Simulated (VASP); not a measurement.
# Rh (I4/mmm) in VASP: notebook

The runs below take Rh through single point, with r2SCAN.

Program: VASP 6.6.1. These are calculated values, not measurements. Logs are shortened: lines on timing, memory, paths and dates and some standing lists are left out, and cuts for length are marked.

## (1) The cell of the first run

The structure is tetragonal, space group I4/mmm (No. 139). Conventional cell: a = 2.689 Å, b = 2.689 Å, c = 3.784 Å, α = 90.00°, β = 90.00°, γ = 90.00°. Within 3.5 Å of Rh (site symmetry 4/mmm) lie 12 Rh at 2.68 to 2.69 Å.

## (2) Single point, r2SCAN (strain -0.0050 x Voigt [0, 0, 1, 0, 0, 0])

POSCAR reads:

```
Rh
1.0
    0.0000000000      1.9015500000      1.8920422500
    1.9015500000      0.0000000000      1.8920422500
    1.9015500000      1.9015500000      0.0000000000
Rh
1
Direct
    0.0000000000      0.0000000000      0.0000000000
```

INCAR.step1 reads:

```
SYSTEM = Rh
PREC = Accurate ; ENCUT = 520
ISMEAR = 0 ; SIGMA = 0.15
LREAL = .FALSE. ; LASPH = .TRUE.
NELM = 60 ; NBANDS = 14
GGA = PE ; ALGO = Normal
EDIFF = 1E-4 ; LWAVE = .TRUE.
LCHARG = .FALSE.
```

INCAR.step2 reads:

```
SYSTEM = Rh
PREC = Accurate ; ENCUT = 520
EDIFF = 1E-6 ; ISMEAR = 0
SIGMA = 0.15 ; LREAL = .FALSE.
LASPH = .TRUE. ; NELM = 60
ALGO = Normal ; ISIF = 2
LWAVE = .FALSE. ; LCHARG = .FALSE.
METAGGA = R2SCAN ; LMIXTAU = .TRUE.
NBANDS = 14 ; ISTART = 1
```

KPOINTS reads:

```
regular mesh
0
G
  22 22 22
  0 0 0
```

Potentials or basis: VASP PAW PBE potentials, release 64 (Rh_pv).

On the command line:

```console
cat potpaw_PBE.64/Rh_pv/POTCAR > POTCAR
cp INCAR.step1 INCAR
mpirun -np 1 vasp_std > vasp.out
cp INCAR.step2 INCAR
mpirun -np 1 vasp_std > vasp.out
```

OUTCAR:

```text
SYSTEM = Rh
   PREC = Accurate
   ENCUT = 520
   EDIFF = 1E-6
   ISMEAR = 0
   LREAL = .FALSE.
   LASPH = .TRUE.
   NELM = 60
   ISIF = 2
   METAGGA = R2SCAN
   ISTART = 1

 ion  position               nearest neighbor table
   1  0.000  0.000  0.000-

  LATTYP: Found a body centered tetragonal cell.
 ALAT       =     2.6891977995
 C/A-ratio  =     1.4071424946

  Lattice vectors:

 A1 = (   0.0000000000,  -1.9015500000,  -1.8920422500)
 A2 = (   0.0000000000,   1.9015500000,  -1.8920422500)
 A3 = (   1.9015500000,   0.0000000000,   1.8920422500)

Analysis of symmetry for initial positions (statically):
=====================================================================
 Subroutine PRICEL returns:
 Original cell was already a primitive cell.

 Routine SETGRP: Setting up the symmetry group for a
 body centered tetragonal supercell.

 Subroutine GETGRP returns: Found 16 space group operations
 (whereof 16 operations were pure point group operations)
 out of a pool of 16 trial point group operations.

The static configuration has the point symmetry D_4h.

Analysis of symmetry for dynamics (positions and initial velocities):
=====================================================================
 Subroutine PRICEL returns:
 Original cell was already a primitive cell.

 Routine SETGRP: Setting up the symmetry group for a
 body centered tetragonal supercell.

 Subroutine GETGRP returns: Found 16 space group operations
 (whereof 16 operations were pure point group operations)
 out of a pool of 16 trial point group operations.

The dynamic configuration has the point symmetry D_4h.

 Subroutine INISYM returns: Found 16 space group operations
 (whereof 16 operations are pure point group operations),
 and found     1 'primitive' translations

----------------------------------------------------------------------------------------

                                     Primitive cell

  volume of cell :      13.6828

  direct lattice vectors                    reciprocal lattice vectors
     0.000000000  1.901550000  1.892042250    -0.262943388  0.262943388  0.264264712
     1.901550000  0.000000000  1.892042250     0.262943388 -0.262943388  0.264264712
     1.901550000  1.901550000  0.000000000     0.262943388  0.262943388 -0.264264712

  length of vectors
     2.682483230  2.682483230  2.689197800     0.456195450  0.456195450  0.456195450

  position of ions in fractional coordinates (direct lattice)
     0.000000000  0.000000000  0.000000000

  ion indices of the primitive-cell ions
   primitive index   ion index
                 1           1

----------------------------------------------------------------------------------------

 KPOINTS: regular mesh

Automatic generation of k-mesh.
 Grid dimensions read from file:
 generate k-points for:   22   22   22

 Generating k-lattice:

  Cartesian coordinates                     Fractional coordinates (reciprocal lattice)
    -0.011951972  0.011951972  0.012012032     0.045454545 -0.000000000  0.000000000
     0.011951972 -0.011951972  0.012012032    -0.000000000  0.045454545  0.000000000
     0.011951972  0.011951972 -0.012012032     0.000000000  0.000000000  0.045454545

  Length of vectors
     0.020736157  0.020736157  0.020736157

  Shift w.r.t. Gamma in fractional coordinates (k-lattice)
     0.000000000  0.000000000  0.000000000

 Subroutine IBZKPT returns following result:
 ===========================================

 Found    834 irreducible k-points:

 Following reciprocal coordinates:
            Coordinates               Weight
  0.000000  0.000000  0.000000      1.000000
  0.045455 -0.000000  0.000000      8.000000
  0.090909 -0.000000  0.000000      8.000000
  0.136364  0.000000  0.000000      8.000000
  0.181818  0.000000  0.000000      8.000000
  0.227273 -0.000000  0.000000      8.000000
[... 16 lines left out ...]
  0.500000  0.045455  0.000000      8.000000
 -0.454545  0.045455  0.000000      8.000000
 [... further k-points ...]
   k-points           NKPTS =    834   k-points in BZ     NKDIM =    834   number of bands    NBANDS=     14
   number of dos      NEDOS =    301   number of ions     NIONS =      1
   total plane-waves  NPLWV =   8000
   dimension x,y,z NGX =    20 NGY =   20 NGZ =   20
   dimension x,y,z NGXF=    40 NGYF=   40 NGZF=   40
   ions per type =               1
   NGX,Y,Z   is equivalent  to a cutoff of  12.39, 12.39, 12.36 a.u.
   NGXF,Y,Z  is equivalent  to a cutoff of  24.79, 24.79, 24.73 a.u.
 SYSTEM =  Rh
   PREC   = accura    normal or accurate (medium, high low for compatibility)
   ISTART =      1    job   : 0-new  1-cont  2-samecut
   ICHARG =      0    charge: 1-file 2-atom 10-const
   ISPIN  =      1    spin polarized calculation?
   LNONCOLLINEAR =      F non collinear calculations
   LSORBIT =      F    spin-orbit coupling
   LASPH  =      T    aspherical Exc in radial PAW
   ENCUT  =  520.0 eV  38.22 Ry    6.18 a.u.   4.99  4.99  5.00*2*pi/ulx,y,z
   NELM   =     60;   NELMIN=  2; NELMDL=  0     # of ELM steps
   EDIFF  = 0.1E-05   stopping-criterion for ELM
   LREAL  =      F    real-space projection
   EDIFFG = 0.1E-04   stopping-criterion for IOM
   NSW    =      0    number of steps for IOM
   IBRION =     -1    ionic relax: 0-MD 1-quasi-New 2-CG
   NFREE  =      0    steps in history (QN), initial steepest desc. (CG)
   ISIF   =      2    stress and relaxation
   ISYM   =      2    0-nonsym 1-usesym 2-fastsym
   POTIM  = 0.5000    time-step for ionic-motion
   TEBEG  =    0.0;   TEEND  =   0.0 temperature during run
   PSTRESS=    0.0 pullay stress
   NELECT =      15.0000    total number of electrons
   NUPDOWN=      -1.0000    fix difference up-down
   EMIN   =  10.00;   EMAX   =-10.00  energy-range for DOS
   EFERMI =   0.00;   METHOD = LEGACY
   ISMEAR =     0;   SIGMA  =   0.15  broadening in eV -4-tet -1-fermi 0-gaus
   EFERMI_NEDOS =   21; number of points for ismear=-14 and -15
   IALGO  =     38    algorithm
   IMIX   =      4    mixing-type and parameters
     AMIX     =   0.40;   BMIX     =  1.00
     AMIX_MAG =   1.60;   BMIX_MAG =  1.00
  volume/ion in A,a.u.               =      13.68        92.34
  Fermi-wavevector in a.u.,A,eV,Ry     =   1.688029  3.189912 38.768994  2.849441
  Thomas-Fermi vector in A             =   2.770408
   LORBIT       =      0    0 simple, 1 ext, 2 COOP (PROOUT), +10 PAW based schemes
   METAGGA = R2SCAN    functional components
   LHFCALC =     F    Hartree Fock is set to
   AEXX    =    0.0000 exact exchange contribution
   IVDW    =     0    specifies the selected vdW correction
   LEPSILON=     F    determine dielectric tensor
   LRPA    =     F    only Hartree local field effects (RPA)
 non-spin polarized calculation
 Gauss-broadening in eV      SIGMA  =   0.15
  energy-cutoff  :      520.00
  volume of cell :       13.68
 maximum number of plane-waves:       380
   NGX =  9   NGY =  9   NGZ =  9

 number of electron      15.0000007 magnetization

 Free energy of the ion-electron system (eV)
  ---------------------------------------------------
  ext. energy  EPLUGINS =         0.00000000
  ---------------------------------------------------
  free energy    TOTEN  =       -24.14383836 eV

  energy without entropy =      -24.12942899  energy(sigma->0) =      -24.13663368

 E-fermi :  11.8157     XC(G=0): -15.2417

 val. band max:       11.8155871175   @ k =   0.3636  -0.0000   0.0000
 cond. band min:      11.8158062741   @ k =   0.5000   0.4091   0.0000
 fundamental gap:      0.0002191566
 Fermi energy:        11.8156529508

 k-point     1 :       0.0000    0.0000    0.0000
  band No.  band energies     occupation
      1     -35.9754      2.00000
      2     -35.9754      2.00000
      3     -35.9724      2.00000
      4       3.6050      2.00000
      5       8.6076      2.00000
      6       8.6076      2.00000
      7       8.6636      2.00000
      8      10.7092      2.00000
      9      10.7765      2.00000
     10      28.5348      0.00000
     11      29.2014      0.00000
     12      34.2607      0.00000
     13      34.2607      0.00000
     14      34.4236      0.00000

 k-point     2 :       0.0455   -0.0000    0.0000
  band No.  band energies     occupation
      1     -35.9913      2.00000
      2     -35.9777      2.00000
      3     -35.9755      2.00000
      4       3.6930      2.00000
      5       8.5799      2.00000
      6       8.6422      2.00000
      7       8.6862      2.00000
      8      10.6903      2.00000
      9      10.7564      2.00000
     10      28.6622      0.00000
     11      29.2015      0.00000
     12      33.8064      0.00000
     13      34.3875      0.00000
     14      34.5031      0.00000

 k-point     3 :       0.0909   -0.0000    0.0000
  band No.  band energies     occupation
      1     -36.0402      2.00000
      2     -35.9845      2.00000
      3     -35.9820      2.00000
      4       3.9496      2.00000
      5       8.4787      2.00000
      6       8.7372      2.00000
      7       8.7767      2.00000
      8      10.6445      2.00000
      9      10.7067      2.00000
     10      29.0171      0.00000
     11      29.2010      0.00000
     12      32.6741      0.00000
     13      34.7596      0.00000
     14      34.8699      0.00000
[... 324 lines left out ...]
 k-point    23 :       0.5000    0.0455    0.0000
  band No.  band energies     occupation
      1     -36.7674      2.00000
      2     -36.0924      2.00000
      3     -36.0911      2.00000
      4       5.5099      2.00000
      5       8.4809      2.00000
      6       8.5443      2.00000
      7      11.6191      1.93619
      8      12.4340      0.00000
      9      13.4971      0.00000
     10      20.9915      0.00000
     11      28.2142      0.00000
     12      29.2009      0.00000
     13      33.9748      0.00000
     14      34.0056      0.00000

 k-point    24 :      -0.4545    0.0455    0.0000
  band No.  band energies     occupation
      1     -36.7620      2.00000
      2     -36.0934      2.00000
      3     -36.0886      2.00000
      4       5.5183      2.00000
      5       8.4970      2.00000
      6       8.5436      2.00000
      7      11.6075      1.95024
      8      12.3328      0.00000
      9      13.4346      0.00000
     10      21.1442      0.00000
     11      28.2464      0.00000
     12      29.2011      0.00000
     13      33.8626      0.00000
     14      34.2532      0.00000

 [... further k-points ...]

------------------------ aborting loop because EDIFF is reached ----------------------------------------

  FORCE on cell =-STRESS in cart. coord.  units (eV):
  Direction    XX          YY          ZZ          XY          YZ          ZX
  --------------------------------------------------------------------------------------
  -------------------------------------------------------------------------------------
  Total        0.1374521      0.1374521      0.2434571      0.0000000      0.0000000     -0.0000000
  in kB       16.0948019     16.0948019     28.5073405      0.0000000      0.0000000     -0.0000000
  external PRESSURE =      20.2323148 kB  Pullay stress =       0.0000000 kB

 VOLUME and BASIS-vectors are now :
 -----------------------------------------------------------------------------
  energy-cutoff  :      520.00
  volume of cell :       13.68
      direct lattice vectors                 reciprocal lattice vectors
     0.000000000  1.901550000  1.892042250    -0.262943388  0.262943388  0.264264712
     1.901550000  0.000000000  1.892042250     0.262943388 -0.262943388  0.264264712
     1.901550000  1.901550000  0.000000000     0.262943388  0.262943388 -0.264264712

 POSITION                                       TOTAL-FORCE (eV/Angst)
 -----------------------------------------------------------------------------------
      0.00000      0.00000      0.00000        -0.000000     -0.000000      0.000000
 -----------------------------------------------------------------------------------
    total drift:                                0.000000      0.000000      0.000000

  FREE ENERGIE OF THE ION-ELECTRON SYSTEM (eV)
  ---------------------------------------------------
  free  energy   TOTEN  =       -24.1438383647 eV

  energy  without entropy=      -24.1294289856  energy(sigma->0) =      -24.13663368
```

It took 3.1 min on 1 thread of Intel Xeon 6975P-C (Granite Rapids), shared host; peak memory 0.25 GiB.

Results:

```
Free energy            : -24.1438 eV
Pressure               : 2.0 GPa
Band gap on the k mesh : zero (an odd number of electrons rules out a gap without spin polarisation)
```

Stress tensor (GPa, compression positive):
```
1.61 0.00 0.00
0.00 1.61 0.00
0.00 0.00 2.85
```

Caveat: the cell differs from its parent crystal (strain -0.0050 x Voigt [0, 0, 1, 0, 0, 0]); the PAW data sets were made with another functional, which shifts forces and pressure a little.

## (3) Single point, r2SCAN (strain +0.0050 x Voigt [0, 0, 1, 0, 0, 0])

POSCAR reads:

```
Rh
1.0
    0.0000000000      1.9015500000      1.9110577500
    1.9015500000      0.0000000000      1.9110577500
    1.9015500000      1.9015500000      0.0000000000
Rh
1
Direct
    0.0000000000      0.0000000000      0.0000000000
```

INCAR.step1 is that of step 2.

INCAR.step2 is that of step 2.

KPOINTS reads:

```
Automatic mesh
0
G
  22 22 22
  0 0 0
```

Potentials or basis: VASP PAW PBE potentials, release 64 (Rh_pv).

On the command line:

```console
cat potpaw_PBE.64/Rh_pv/POTCAR > POTCAR
cp INCAR.step1 INCAR
mpirun -np 1 vasp_std > vasp.out
cp INCAR.step2 INCAR
mpirun -np 1 vasp_std > vasp.out
```

It took 3.1 min on 1 thread of Intel Xeon 6975P-C (Granite Rapids), shared host; peak memory 0.25 GiB.

It converged, with:

* Free energy: -24.1444 eV
* Pressure: -0.8 GPa
* Band gap on the k mesh: zero (an odd number of electrons rules out a gap without spin polarisation)

Stress tensor (GPa, compression positive):
```
-0.42  0.00  0.00
 0.00 -0.42  0.00
 0.00  0.00 -1.63
```

Levels at points of the mesh, in eV from the Fermi level:
| k point | band 3 | band 4 | band 5 | band 6 | band 7 | band 8 | band 9 | band 10 | band 11 | band 12 |
| --- | --- | --- | --- | --- | --- | --- | --- | --- | --- | --- |
| (0.00, 0.00, 0.00) | -47.77 | -8.13 | -3.18 | -3.12 | -3.12 | -1.09 | -1.02 | 16.73 | 17.40 | 22.34 |
| (0.50, 0.00, 0.00) | -47.88 | -6.29 | -3.28 | -3.22 | 0.57 | 0.60 | 0.92 | 9.04 | 16.28 | 17.40 |
| (0.50, 0.50, 0.00) | -48.05 | -6.49 | -6.12 | 0.52 | 1.04 | 1.04 | 3.41 | 12.72 | 14.04 | 14.04 |
| (0.50, 0.00, 0.50) | -48.05 | -6.49 | -6.12 | 0.51 | 1.02 | 1.07 | 3.52 | 12.86 | 13.92 | 13.98 |

Caveat: the cell differs from its parent crystal (strain +0.0050 x Voigt [0, 0, 1, 0, 0, 0]); the PAW data sets were made with another functional, which shifts forces and pressure a little.

## (4) Single point, r2SCAN (strain +0.0100 x Voigt [0, 0, 1, 0, 0, 0])

POSCAR reads:

```
Rh
1.0
    0.0000000000      1.9015500000      1.9205655000
    1.9015500000      0.0000000000      1.9205655000
    1.9015500000      1.9015500000      0.0000000000
Rh
1
Direct
    0.0000000000      0.0000000000      0.0000000000
```

INCAR.step1 is that of step 3.

INCAR.step2 is that of step 3.

KPOINTS reads:

```
regular mesh
0
G
  22 22 22
  0 0 0
```

On the command line:

```console
cat potpaw_PBE.64/Rh_pv/POTCAR > POTCAR
cp INCAR.step1 INCAR
mpirun -np 1 vasp_std > vasp.out
cp INCAR.step2 INCAR
mpirun -np 1 vasp_std > vasp.out
```

Run time: 3.8 min. Hardware: 1 thread of Intel Xeon 6975P-C (Granite Rapids), shared host; peak memory 0.25 GiB.

It converged, with:

| Item | Value |
| --- | --- |
| Free energy | -24.1433 eV |
| Pressure | -2.2 GPa |
| Band gap on the k mesh | zero (an odd number of electrons rules out a gap without spin polarisation) |

Stress tensor (GPa, compression positive):
```
-1.37  0.00  0.00
 0.00 -1.37  0.00
 0.00  0.00 -3.76
```

Levels at points of the mesh, in eV from the Fermi level:
| k point | band 3 | band 4 | band 5 | band 6 | band 7 | band 8 | band 9 | band 10 | band 11 | band 12 |
| --- | --- | --- | --- | --- | --- | --- | --- | --- | --- | --- |
| (0.00, 0.00, 0.00) | -47.76 | -8.10 | -3.19 | -3.08 | -3.08 | -1.12 | -0.98 | 16.73 | 17.41 | 22.21 |
| (0.50, 0.00, 0.00) | -47.86 | -6.24 | -3.28 | -3.17 | 0.56 | 0.61 | 0.92 | 8.99 | 16.28 | 17.41 |
| (0.50, 0.50, 0.00) | -48.03 | -6.44 | -6.07 | 0.51 | 1.03 | 1.03 | 3.33 | 12.56 | 14.08 | 14.08 |
| (0.50, 0.00, 0.50) | -48.04 | -6.44 | -6.08 | 0.51 | 0.99 | 1.09 | 3.55 | 12.84 | 13.83 | 13.94 |

Caveat: the cell differs from its parent crystal (strain +0.0100 x Voigt [0, 0, 1, 0, 0, 0]); an empty level that is flat over the whole mesh can mark a ghost state of the potentials, or a narrow d or f band; the PAW data sets were made with another functional, which shifts forces and pressure a little.

## (5) The runs side by side

| cell | gap on the mesh (eV) | pressure (GPa) |
| --- | --- | --- |
| a = 2.682, b = 2.682, c = 2.689 Å, angles 59.9, 59.9, 60.2°, 1 atom | none | 2.0 |
| a = 2.696, b = 2.696, c = 2.689 Å, angles 60.1, 60.1, 59.8°, 1 atom | none | -0.8 |
| a = 2.703, b = 2.703, c = 2.689 Å, angles 60.2, 60.2, 59.7°, 1 atom | none | -2.2 |

Alike in all rows: task single point; level r2SCAN; potentials or basis VASP PAW PBE potentials, release 64 (Rh_pv); no spin polarisation; k mesh 22 × 22 × 22; cutoff (eV) 520; smearing gaussian 0.15 eV.

Caveats: the PAW data sets were made with another functional, which shifts forces and pressure a little; an empty level that is flat over the whole mesh can mark a ghost state of the potentials, or a narrow d or f band (at least some runs).

Total energies depend on the potentials used, so only differences within one code and one set of settings carry meaning.
